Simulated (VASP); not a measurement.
A run of VASP 6.6.1:

INCAR

```
PREC = Accurate ; ENCUT = 520
EDIFF = 1E-6 ; ISMEAR = -1
SIGMA = 0.05 ; LREAL = False
LASPH = True ; NELM = 120
ALGO = Normal ; ISIF = 2
LWAVE = False ; LCHARG = False
GGA = PE ; IVDW = 12
NBANDS = 44 ; GGA_COMPAT = False
```

KPOINTS

```
regular mesh
0
Gamma
  1 1 1
```

Contents of POSCAR:

```
H13O6F
1.0
    6.3812110000      0.0000000000      0.0000000000
    0.0000000000      6.3812110000      0.0000000000
    0.0000000000      0.0000000000      6.3812110000
O H F
6 13 1
Direct
    0.3732050233      0.0944804991      0.6373555114
    0.8079657607      0.5264517973      0.5176603626
    0.6117020735      0.1792763160      0.2988147548
    0.3001624613      0.4383493979      0.1230487442
    0.9784193000      0.2284989479      0.8252665521
    0.3171028195      0.6301311773      0.7249564385
    0.2725814896      0.1922675806      0.6739786539
    0.4571702769      0.1426375025      0.5083987977
    0.8712296146      0.6635731055      0.5470905131
    0.8141244663      0.5500523333      0.3669836337
    0.4972253699      0.2523188780      0.2281855278
    0.6308520436      0.0582961447      0.2091295837
    0.1580577730      0.4425962407      0.1469940424
    0.2925933651      0.4872272677     -0.0273459066
    0.9234924217      0.3094710393      0.7067310578
    0.8611531573      0.1340027778      0.8507946219
    0.4161435815      0.7171522772      0.8144065445
    0.4101572570      0.6112319433      0.5926147874
    0.4888883944      0.0144486681      0.7765610634
    0.5704246420     -0.0785430853      0.9018664326
```

Potentials or basis: VASP PAW PBE potentials, release 64 (O, H, F).

The run is started by

```console
$ cat potpaw_PBE.64/O/POTCAR potpaw_PBE.64/H/POTCAR potpaw_PBE.64/F/POTCAR > POTCAR
$ mpirun -np 1 vasp_gam > vasp.out
```

Hardware: 1 thread of Intel Xeon 8481C, with other jobs on the host.

Q: How long does it take, and how much memory?

A: Wall time 35 s on 1 thread of Intel Xeon 8481C, on a shared host, peak memory 0.31 GiB. Counts: scf iterations 16, k points 1.
